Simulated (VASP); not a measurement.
# HF in VASP: further runs

HF is run at these levels: PBE+D3(BJ); tasks: single point, molecular dynamics.

Everything below comes from runs of VASP 6.6.1. Logs are shortened: lines on timing, memory, paths and dates and some standing lists are left out, and cuts for length are marked.

### 1 The cell of the first run

The cell holds a disordered packing, 24 atoms: a = 7.161 Å, b = 7.161 Å, c = 7.161 Å, α = 90.00°, β = 90.00°, γ = 90.00°.

### 2 Single point, PBE+D3(BJ)

File INCAR:

```
PREC = Accurate
ENCUT = 520
EDIFF = 1E-6
ISMEAR = -1
SIGMA = 0.02
LREAL = False
LASPH = True
NELM = 120
ALGO = Normal
ISIF = 2
LWAVE = False
LCHARG = False
GGA = PE
IVDW = 12
NBANDS = 66
GGA_COMPAT = False
```

File KPOINTS:

```
Automatic mesh
0
Gamma
  1 1 1
```

File POSCAR:

```
HF
1.0
    7.1608990000      0.0000000000      0.0000000000
    0.0000000000      7.1608990000      0.0000000000
    0.0000000000      0.0000000000      7.1608990000
F H
12 12
Direct
    0.9850858112      0.4698153123      0.1304165860
    0.8877795930      0.1151671040      0.0622826827
    0.2260470368      0.6425310565      0.9321734603
    0.5259255856      0.4652488465      0.8672654090
    0.4911953094      0.6100211719      0.5200743650
    0.6411764780     -0.0914689622      0.1813878397
    0.1024731671      0.8296863285      0.6855843100
    0.1138264902      0.2862210457      0.6391655573
    0.8553255674      0.5184265272      0.7529222239
    0.6501139033      1.0903658884      0.7507018323
    0.7518329752      0.9125949130      0.4997137929
    0.3362985569      0.3066654061      0.3907470277
    1.0754934541      0.5306735928      0.0490161920
    0.8717341217      0.2485162827      0.0835230325
    0.1814436986      0.7319472038      0.8367804098
    0.4095295856      0.5199905766      0.8839811873
    0.4445950152      0.4937089603      0.4697035945
    0.7332598882      0.0124286071      0.1339775914
   -0.0147746812      0.7943416043      0.6333003719
    0.0146350340      0.3901186150      0.6577665737
    0.7250206992      0.4861680077      0.7757266232
    0.6500161502      0.9900432893      0.6619420271
    0.6963790440      0.9047048422      0.3683615702
    0.2394531748      0.3126423093      0.4903155316
```

Potentials or basis: VASP PAW PBE potentials, release 64 (F, H).

Command:

```sh
$ cat potpaw_PBE.64/F/POTCAR potpaw_PBE.64/H/POTCAR > POTCAR
$ mpirun -np 1 vasp_gam > vasp.out
```

OUTCAR:

```text
PREC = Accurate
   ENCUT = 520
   EDIFF = 1E-6
   ISMEAR = -1
   LREAL = False
   LASPH = True
   NELM = 120
   ISIF = 2
   GGA = PE
   IVDW = 12
 IVDW          = 12

 ion  position               nearest neighbor table
   1  0.985  0.470  0.130-  13 0.97
   2  0.888  0.115  0.062-  14 0.97
   3  0.226  0.643  0.932-  15 0.99
   4  0.526  0.465  0.867-  16 0.93
   5  0.491  0.610  0.520-  17 0.97
   6  0.641  0.909  0.181-  18 1.05  23 1.40
   7  0.102  0.830  0.686-  19 0.95
   8  0.114  0.286  0.639-  20 1.04
   9  0.855  0.518  0.753-  21 0.98
  10  0.650  0.090  0.751-  22 0.96
  11  0.752  0.913  0.500-  23 1.02
  12  0.336  0.307  0.391-  24 1.00
[... 8 lines left out ...]
  21  0.725  0.486  0.776-   9 0.98
  22  0.650  0.990  0.662-  10 0.96
  23  0.696  0.905  0.368-  11 1.02   6 1.40
  24  0.239  0.313  0.490-  12 1.00

  LATTYP: Found a simple cubic cell.
 ALAT       =     7.1608990000

  Lattice vectors:

 A1 = (   7.1608990000,   0.0000000000,   0.0000000000)
 A2 = (   0.0000000000,   7.1608990000,   0.0000000000)
 A3 = (   0.0000000000,   0.0000000000,   7.1608990000)

Analysis of symmetry for initial positions (statically):
=====================================================================
 Subroutine PRICEL returns:
 Original cell was already a primitive cell.

 Routine SETGRP: Setting up the symmetry group for a
 simple cubic supercell.

 Subroutine GETGRP returns: Found  1 space group operations
 (whereof  1 operations were pure point group operations)
 out of a pool of 48 trial point group operations.

The static configuration has the point symmetry C_1 .

Analysis of symmetry for dynamics (positions and initial velocities):
=====================================================================
 Subroutine PRICEL returns:
 Original cell was already a primitive cell.

 Routine SETGRP: Setting up the symmetry group for a
 simple cubic supercell.

 Subroutine GETGRP returns: Found  1 space group operations
 (whereof  1 operations were pure point group operations)
 out of a pool of 48 trial point group operations.

The dynamic configuration has the point symmetry C_1 .

 Subroutine INISYM returns: Found  1 space group operations
 (whereof  1 operations are pure point group operations),
 and found     1 'primitive' translations

[... 118 lines left out ...]
   IBRION =     -1    ionic relax: 0-MD 1-quasi-New 2-CG
   NFREE  =      0    steps in history (QN), initial steepest desc. (CG)
   ISIF   =      2    stress and relaxation
   ISYM   =      2    0-nonsym 1-usesym 2-fastsym
   POTIM  = 0.5000    time-step for ionic-motion
   TEBEG  =    0.0;   TEEND  =   0.0 temperature during run
   PSTRESS=    0.0 pullay stress
   NELECT =      96.0000    total number of electrons
   NUPDOWN=      -1.0000    fix difference up-down
   EMIN   =  10.00;   EMAX   =-10.00  energy-range for DOS
   EFERMI =   0.00;   METHOD = LEGACY
   ISMEAR =    -1;   SIGMA  =   0.02  broadening in eV -4-tet -1-fermi 0-gaus
   EFERMI_NEDOS =   21; number of points for ismear=-14 and -15
   IALGO  =     38    algorithm
   IMIX   =      4    mixing-type and parameters
     AMIX     =   0.40;   BMIX     =  1.00
     AMIX_MAG =   1.60;   BMIX_MAG =  1.00
  volume/ion in A,a.u.               =      15.30       103.25
  Fermi-wavevector in a.u.,A,eV,Ry     =   1.046802  1.978168 14.909176  1.095794
  Thomas-Fermi vector in A             =   2.181655
   LORBIT       =      0    0 simple, 1 ext, 2 COOP (PROOUT), +10 PAW based schemes
   GGA     = PE    functional components
   LHFCALC =     F    Hartree Fock is set to
   AEXX    =    0.0000 exact exchange contribution
   IVDW    =    12    specifies the selected vdW correction
   LEPSILON=     F    determine dielectric tensor
   LRPA    =     F    only Hartree local field effects (RPA)
 non-spin polarized calculation
  energy-cutoff  :      520.00
  volume of cell :      367.20
 maximum number of plane-waves:      4922
 NGX is ok and might be reduce to    54

 number of electron      95.9999972 magnetization

 Free energy of the ion-electron system (eV)
  ---------------------------------------------------
  ext. energy  EPLUGINS =         0.00000000
  ---------------------------------------------------
  free energy    TOTEN  =       -98.19438185 eV

  energy without entropy =      -98.19438185  energy(sigma->0) =      -98.19438185

 E-fermi :  -5.2982     XC(G=0):  -5.8999

 val. band max:       -5.8207381225   @ k =   0.0000   0.0000   0.0000
 cond. band min:       0.0939255282   @ k =   0.0000   0.0000   0.0000
 fundamental gap:      5.9146636506
 Fermi energy:        -5.2981564579

 k-point     1 :       0.0000    0.0000    0.0000
  band No.  band energies     occupation
      1     -29.4153      2.00000
      2     -28.7643      2.00000
      3     -28.7202      2.00000
      4     -28.5016      2.00000
      5     -28.1177      2.00000
      6     -27.9098      2.00000
[... 52 lines left out ...]
     59       5.6646      0.00000
     60       5.7859      0.00000
 [bands above 60 left out]

------------------------ aborting loop because EDIFF is reached ----------------------------------------

 Edisp (eV)   -0.49649

 E8    (eV) :    -0.0988

  FORCE on cell =-STRESS in cart. coord.  units (eV):
  Direction    XX          YY          ZZ          XY          YZ          ZX
  --------------------------------------------------------------------------------------
  -------------------------------------------------------------------------------------
  Total      -2.63055    -3.34172     0.61789    -0.81715     0.14462    -0.10059
  in kB     -11.47771   -14.58067     2.69598    -3.56541     0.63102    -0.43888
  external pressure =       -7.79 kB  Pullay stress =        0.00 kB

 VOLUME and BASIS-vectors are now :
 -----------------------------------------------------------------------------
  energy-cutoff  :      520.00
  volume of cell :      367.20
      direct lattice vectors                 reciprocal lattice vectors
     7.160899000  0.000000000  0.000000000     0.139647271  0.000000000  0.000000000
     0.000000000  7.160899000  0.000000000     0.000000000  0.139647271  0.000000000
     0.000000000  0.000000000  7.160899000     0.000000000  0.000000000  0.139647271

 POSITION                                       TOTAL-FORCE (eV/Angst)
 -----------------------------------------------------------------------------------
      7.05410      3.36430      0.93390         0.074769     -0.029260     -0.154889
      6.35730      0.82470      0.44600        -0.389604      0.671778      0.351908
      1.61870      4.60110      6.67520         0.147339     -0.176127      0.332628
      3.76610      3.33160      6.21040         1.624613     -1.118427      0.086343
      3.51740      4.36830      3.72420        -0.127817     -0.199744     -0.165194
      4.59140      6.50590      1.29890         1.079840      1.320356     -0.205895
[... 16 lines left out ...]
      4.98670      6.47850      2.63780         0.088169     -0.181021      0.443064
      1.71470      2.23880      3.51110         0.353321     -0.457425     -0.476302
 -----------------------------------------------------------------------------------
    total drift:                                0.004178      0.001549     -0.000872

  FREE ENERGIE OF THE ION-ELECTRON SYSTEM (eV)
  ---------------------------------------------------
  free  energy   TOTEN  =       -98.6908733181 eV

  energy  without entropy=      -98.6908733181  energy(sigma->0) =      -98.69087332
```

It took 30 s on 1 thread of Intel Xeon (Emerald Rapids), shared host; peak memory 0.36 GiB.

Results:

```yaml
Free_energy: -98.6909 eV
Pressure: -0.8 GPa
Largest_force: 2.666 eV/Å
Dispersion_energy_per_atom: -0.021 eV
```

Forces on the atoms (eV/Å):
```
F    0.075 -0.029 -0.155
F   -0.390  0.672  0.352
F    0.147 -0.176  0.333
F    1.625 -1.118  0.086
F   -0.128 -0.200 -0.165
F    1.080  1.320 -0.206
F    0.007  0.222 -0.245
F   -1.817  1.889  0.489
F    0.270 -0.088 -0.335
F   -0.477  0.316  0.757
F    0.291 -0.693 -0.978
F   -0.016  0.481  0.272
H   -0.377 -0.203  0.332
H    0.599 -0.318 -0.148
H   -0.235 -0.069 -0.223
H   -1.206  0.948  0.079
H    0.086  0.106 -0.119
H   -0.899 -1.341  0.056
H   -0.237  0.189 -0.006
H    1.066 -1.788  0.043
H   -0.123  0.159 -0.041
H    0.217  0.359 -0.143
H    0.088 -0.181  0.443
H    0.353 -0.457 -0.476
```

Stress tensor (GPa, compression positive):
```
-1.15 -0.36 -0.04
-0.36 -1.46  0.06
-0.04  0.06  0.27
```

Levels at points of the mesh, in eV from the Fermi level:
```
           k point  band 44  band 45  band 46  band 47  band 48  band 49  band 50  band 51  band 52  band 53
(0.00, 0.00, 0.00)    -1.55    -1.12    -0.98    -0.63    -0.52     5.39     7.79     8.25     8.62     8.82
```

Caveat: the k points lie up to 0.88 Å⁻¹ apart, too coarse for converged energies, forces and pressures; the atoms stand as in a frame of molecular dynamics.

### 3 Molecular dynamics, PBE+D3(BJ)

File INCAR:

```
SYSTEM = HF
  PREC = Normal
  ENCUT = 440
  EDIFF = 1E-5
  ISMEAR = -1
  SIGMA = 0.02
  LREAL = .False.
  LASPH = .True.
  NELM = 120
  ALGO = Normal
  ISIF = 2
  LWAVE = .False.
  LCHARG = .False.
  GGA = PE
  IVDW = 12
  NBANDS = 66
  IBRION = 0
  NSW = 40
  POTIM = 0.5
  TEBEG = 300.0
  TEEND = 300.0
  ISYM = 0
  NELMIN = 4
  RANDOM_SEED = 507992 0 0
  MDALGO = 3
  LANGEVIN_GAMMA = 20 20
  GGA_COMPAT = .False.
  MAXMIX = 40
```

File KPOINTS:

```
regular mesh
0
Gamma
  1 1 1
  0 0 0
```

File POSCAR:

```
HF
1.0
    7.1608990000      0.0000000000      0.0000000000
    0.0000000000      7.1608990000      0.0000000000
    0.0000000000      0.0000000000      7.1608990000
F H
12 12
Direct
    1.0077697100      0.5288933100      0.1707573000
    0.9417998400      0.1737164700      0.1381450500
    0.1930559200      0.6975255200      0.9211270400
    0.5815756500      0.4245866900      0.8917963100
    0.4880634000      0.6571095000      0.6408219800
    0.6029603600     -0.0712086400      0.1501457100
    0.1066363900      0.8561836300      0.6198467300
    0.1611526700      0.2942467700      0.6314526800
    0.8902909400      0.4784473500      0.7482583300
    0.5874444400      0.9853658100      0.7933654000
    0.8031553100      0.9060187800      0.4452256200
    0.3779479600      0.4425752800      0.4032088700
    1.0742306900      0.5920897900      0.0718418700
    0.9675551200      0.3038387900      0.1501336000
    0.1409029000      0.7575421100      0.8113305600
    0.5146875900      0.5125901800      0.8143618700
    0.4473998300      0.5823692200      0.5305821300
    0.6047688600     -0.0428514700      0.0192291800
   -0.0063982100      0.8741906600      0.5480673400
    0.0489005100      0.3565651900      0.6761434400
    0.7738865400      0.4421884100      0.8103195700
    0.5543436700      0.8827091100      0.7152666700
    0.7680622300      0.9359484900      0.3187070300
    0.2812420900      0.3789050400      0.4755236200
```

Potentials or basis: VASP PAW PBE potentials, release 64 (F, H).

Command:

```sh
$ cat potpaw_PBE.64/F/POTCAR potpaw_PBE.64/H/POTCAR > POTCAR
$ mpirun -np 1 vasp_gam > vasp.out
```

It took 7.2 min on 1 thread of Intel Xeon 8481C, shared host; peak memory 0.28 GiB.

It converged, with:

- Dispersion energy per atom: -0.021 eV

Caveat: the k points lie up to 0.88 Å⁻¹ apart, too coarse for converged energies, forces and pressures; the cutoff is under 1.25 times the usual one of these potentials, so pressure, stress and relaxed cells hold a basis-set (Pulay) error.
